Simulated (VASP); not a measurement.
# Al2Au (Fm-3m) in VASP: relaxation of volume and atoms at fixed shape with PBE

Aim: the relaxation of volume and atoms at fixed shape of Al2Au with PBE.

Program: VASP 6.6.1. These are calculated values, not measurements. Logs are shortened: lines on timing, memory, paths and dates and some standing lists are left out, and cuts for length are marked.

### 1 The cell of the first run

The structure is cubic, space group Fm-3m (No. 225). Conventional cell: a = 6.000 Å, b = 6.000 Å, c = 6.000 Å, α = 90.00°, β = 90.00°, γ = 90.00°. Within 3.4 Å of Al (site symmetry -43m) lie 4 Au at 2.60 Å and 6 Al at 3.00 Å. Au (site symmetry m-3m) has 8 Al at 2.60 Å within 3.4 Å.

### 2 Relaxation of volume and atoms at fixed shape, PBE

INCAR

```
PREC = Accurate ; ENCUT = 500
EDIFF = 1E-7 ; ISMEAR = 1
SIGMA = 0.1 ; LREAL = F
LASPH = T ; NELM = 120
ALGO = Normal ; ISIF = 8
LWAVE = F ; LCHARG = F
GGA = PE ; IBRION = 2
NSW = 80 ; EDIFFG = -0.005
GGA_COMPAT = F ; NELMIN = 4
```

KPOINTS

```
regular mesh
0
Gamma
  7 7 7
```

POSCAR

```
Al2Au
1.0
    0.0000000000      3.0000000000      3.0000000000
    3.0000000000      0.0000000000      3.0000000000
    3.0000000000      3.0000000000      0.0000000000
Al Au
2 1
Direct
    0.2500000000      0.2500000000      0.2500000000
    0.7500000000      0.7500000000      0.7500000000
    0.0000000000      0.0000000000      0.0000000000
```

Potentials or basis: VASP PAW PBE potentials, release 64 (Al, Au).

Command:

```console
$ cat potpaw_PBE.64/Al/POTCAR potpaw_PBE.64/Au/POTCAR > POTCAR
$ mpirun -np 1 vasp_std > vasp.out
```

OUTCAR:

```text
PREC = Accurate
   ENCUT = 500
   EDIFF = 1E-7
   ISMEAR = 1
   LREAL = F
   LASPH = T
   NELM = 120
   ISIF = 8
   GGA = PE
   IBRION = 2
   NSW = 80
   EDIFFG = -0.005
   NELMIN = 4

 ion  position               nearest neighbor table
   1  0.250  0.250  0.250-   3 2.60   3 2.60   3 2.60   3 2.60   2 3.00   2 3.00   2 3.00   2 3.00
                             2 3.00   2 3.00
   2  0.750  0.750  0.750-   3 2.60   3 2.60   3 2.60   3 2.60   1 3.00   1 3.00   1 3.00   1 3.00
                             1 3.00   1 3.00
   3  0.000  0.000  0.000-   2 2.60   2 2.60   2 2.60   1 2.60   2 2.60   1 2.60   1 2.60   1 2.60

  LATTYP: Found a face centered cubic cell.
 ALAT       =     6.0000000000

  Lattice vectors:

 A1 = (   0.0000000000,   3.0000000000,   3.0000000000)
 A2 = (   3.0000000000,   0.0000000000,   3.0000000000)
 A3 = (   3.0000000000,   3.0000000000,   0.0000000000)

Analysis of symmetry for initial positions (statically):
=====================================================================
 Subroutine PRICEL returns:
 Original cell was already a primitive cell.

 Routine SETGRP: Setting up the symmetry group for a
 face centered cubic supercell.

 Subroutine GETGRP returns: Found 48 space group operations
 (whereof 48 operations were pure point group operations)
 out of a pool of 48 trial point group operations.

The static configuration has the point symmetry O_h .

Analysis of symmetry for dynamics (positions and initial velocities):
=====================================================================
 Subroutine PRICEL returns:
 Original cell was already a primitive cell.

 Routine SETGRP: Setting up the symmetry group for a
 face centered cubic supercell.

 Subroutine GETGRP returns: Found 48 space group operations
 (whereof 48 operations were pure point group operations)
 out of a pool of 48 trial point group operations.

The dynamic configuration has the point symmetry O_h .

 Subroutine INISYM returns: Found 48 space group operations
 (whereof 48 operations are pure point group operations),
 and found     1 'primitive' translations

----------------------------------------------------------------------------------------

                                     Primitive cell

  volume of cell :      54.0000

  direct lattice vectors                    reciprocal lattice vectors
     0.000000000  3.000000000  3.000000000    -0.166666667  0.166666667  0.166666667
[... 77 lines left out ...]
   ISPIN  =      1    spin polarized calculation?
   LNONCOLLINEAR =      F non collinear calculations
   LSORBIT =      F    spin-orbit coupling
   LASPH  =      T    aspherical Exc in radial PAW
   ENCUT  =  500.0 eV  36.75 Ry    6.06 a.u.   7.74  7.74  7.74*2*pi/ulx,y,z
   NELM   =    120;   NELMIN=  4; NELMDL= -5     # of ELM steps
   EDIFF  = 0.1E-06   stopping-criterion for ELM
   LREAL  =      F    real-space projection
   EDIFFG = -.5E-02   stopping-criterion for IOM
   NSW    =     80    number of steps for IOM
   IBRION =      2    ionic relax: 0-MD 1-quasi-New 2-CG
   NFREE  =      1    steps in history (QN), initial steepest desc. (CG)
   ISIF   =      8    stress and relaxation
   ISYM   =      2    0-nonsym 1-usesym 2-fastsym
   POTIM  = 0.5000    time-step for ionic-motion
   TEBEG  =    0.0;   TEEND  =   0.0 temperature during run
   PSTRESS=    0.0 pullay stress
   NELECT =      17.0000    total number of electrons
   NUPDOWN=      -1.0000    fix difference up-down
   EMIN   =  10.00;   EMAX   =-10.00  energy-range for DOS
   EFERMI =   0.00;   METHOD = LEGACY
   ISMEAR =     1;   SIGMA  =   0.10  broadening in eV -4-tet -1-fermi 0-gaus
   EFERMI_NEDOS =   21; number of points for ismear=-14 and -15
   IALGO  =     38    algorithm
   IMIX   =      4    mixing-type and parameters
     AMIX     =   0.40;   BMIX     =  1.00
     AMIX_MAG =   1.60;   BMIX_MAG =  1.00
  volume/ion in A,a.u.               =      18.00       121.47
  Fermi-wavevector in a.u.,A,eV,Ry     =   1.113679  2.104547 16.875035  1.240280
  Thomas-Fermi vector in A             =   2.250266
   LORBIT       =      0    0 simple, 1 ext, 2 COOP (PROOUT), +10 PAW based schemes
   GGA     = PE    functional components
   LHFCALC =     F    Hartree Fock is set to
   AEXX    =    0.0000 exact exchange contribution
   IVDW    =     0    specifies the selected vdW correction
   LEPSILON=     F    determine dielectric tensor
   LRPA    =     F    only Hartree local field effects (RPA)
 conjugate gradient relaxation of ions
 non-spin polarized calculation
 Methfessel and Paxton  Order N= 1 SIGMA  =   0.10
  energy-cutoff  :      500.00
  volume of cell :       54.00
 maximum number of plane-waves:      1383
   NGX = 15   NGY = 15   NGZ = 15

--------------------------------------- Ionic step        1  -------------------------------------------

 number of electron      17.0000001 magnetization

 Free energy of the ion-electron system (eV)
  ---------------------------------------------------
  ext. energy  EPLUGINS =         0.00000000
  ---------------------------------------------------
  free energy    TOTEN  =       -12.00283873 eV

  energy without entropy =      -12.00263659  energy(sigma->0) =      -12.00277135

------------------------ aborting loop because EDIFF is reached ----------------------------------------

  FORCE on cell =-STRESS in cart. coord.  units (eV):
  Direction    XX          YY          ZZ          XY          YZ          ZX
  --------------------------------------------------------------------------------------
  -------------------------------------------------------------------------------------
  Total        1.0605254      1.0605254      1.0605254      0.0000000      0.0000000     -0.0000000
  in kB       31.4657370     31.4657370     31.4657370      0.0000000      0.0000000     -0.0000000
  external PRESSURE =      31.4657370 kB  Pullay stress =       0.0000000 kB
[... 61 lines left out ...]
--------------------------------------- Ionic step        3  -------------------------------------------

 number of electron      17.0000002 magnetization

 Free energy of the ion-electron system (eV)
  ---------------------------------------------------
  ext. energy  EPLUGINS =         0.00000000
  ---------------------------------------------------
  free energy    TOTEN  =       -12.01722287 eV

  energy without entropy =      -12.01704809  energy(sigma->0) =      -12.01716461

 E-fermi :   7.4860     XC(G=0): -10.4067

 val. band max:        7.4779163834   @ k =  -0.4286   0.1429   0.0000
 cond. band min:       7.6386189099   @ k =   0.2857   0.1429   0.0000
 fundamental gap:      0.1607025265
 Fermi energy:         7.4860337324

 k-point     1 :       0.0000    0.0000    0.0000
  band No.  band energies     occupation
      1      -2.8708      2.00000
      2       1.0291      2.00000
      3       1.0291      2.00000
      4       1.0291      2.00000
      5       1.9572      2.00000
      6       1.9572      2.00000
      7       9.5269      0.00000
      8      10.4315      0.00000
      9      10.4315      0.00000
     10      10.4315      0.00000
     11      11.2674      0.00000
     12      11.2674      0.00000
[... 313 lines left out ...]
  FREE ENERGIE OF THE ION-ELECTRON SYSTEM (eV)
  ---------------------------------------------------
  free  energy   TOTEN  =       -12.0172228657 eV

  energy  without entropy=      -12.0170480917  energy(sigma->0) =      -12.01716461

 reached required accuracy - stopping structural energy minimisation
```

OSZICAR:

```text
N       E                     dE             d eps       ncg     rms          rms(c)
DAV:   1     0.581574287180E+02    0.58157E+02   -0.68527E+03   488   0.113E+03
DAV:   2    -0.115910358788E+02   -0.69748E+02   -0.64890E+02   560   0.202E+02
DAV:   3    -0.132670789635E+02   -0.16760E+01   -0.16527E+01   600   0.309E+01
[... 26 lines left out ...]
DAV:   5    -0.120172145260E+02    0.33039E-04   -0.30517E-04   524   0.207E-01    0.481E-02
DAV:   6    -0.120172236258E+02   -0.90998E-05   -0.26612E-05   516   0.562E-02    0.108E-02
DAV:   7    -0.120172226794E+02    0.94634E-06   -0.20280E-06   536   0.129E-02    0.184E-03
DAV:   8    -0.120172228237E+02   -0.14426E-06   -0.15315E-07   360   0.391E-03    0.487E-04
DAV:   9    -0.120172228657E+02   -0.42030E-07   -0.95269E-08   252   0.303E-03
   3 F= -.12017223E+02 E0= -.12017165E+02  d E =-.143841E-01
```

Run time: 25 s. Hardware: 1 thread of Intel Xeon 8481C, shared host; peak memory 0.19 GiB.

What came out:

```yaml
Free_energy: -12.0172 eV
Relaxed_volume: 18.50 Å³/atom
Relaxed_cell: a = 4.282 Å, b = 4.282 Å, c = 4.282 Å, α = 60.00°, β = 60.00°, γ = 60.00°
Space_group_after_relaxing_to_0.1_Å: Fm-3m (No. 225)
Energy_gained_by_relaxing: 4.8 meV/atom
Ionic_steps: 3
Pressure_after_relaxing: 0.0 GPa
Band_gap_on_the_k_mesh: zero (an odd number of electrons rules out a gap without spin polarisation)
```

The path:
```csv
step,energy change (eV),largest force (eV/Å),pressure (GPa),volume (Å³)
1,0.0000,0.0000,3.15,54.00
2,-0.0046,0.0000,-2.36,56.81
3,-0.0144,0.0000,-0.01,55.51
```

Final structure:
```
Al Au
1.0
     0.00000    3.02771    3.02771
     3.02771    0.00000    3.02771
     3.02771    3.02771    0.00000
Al Au
2 1
Direct
  0.25000 0.25000 0.25000
  0.75000 0.75000 0.75000
  0.00000 0.00000 0.00000
```

Caveat: spin-orbit coupling is left out, which moves the levels of the heavy elements.

The gap in the log of VASP goes by the Fermi energy; the results here count the filled bands.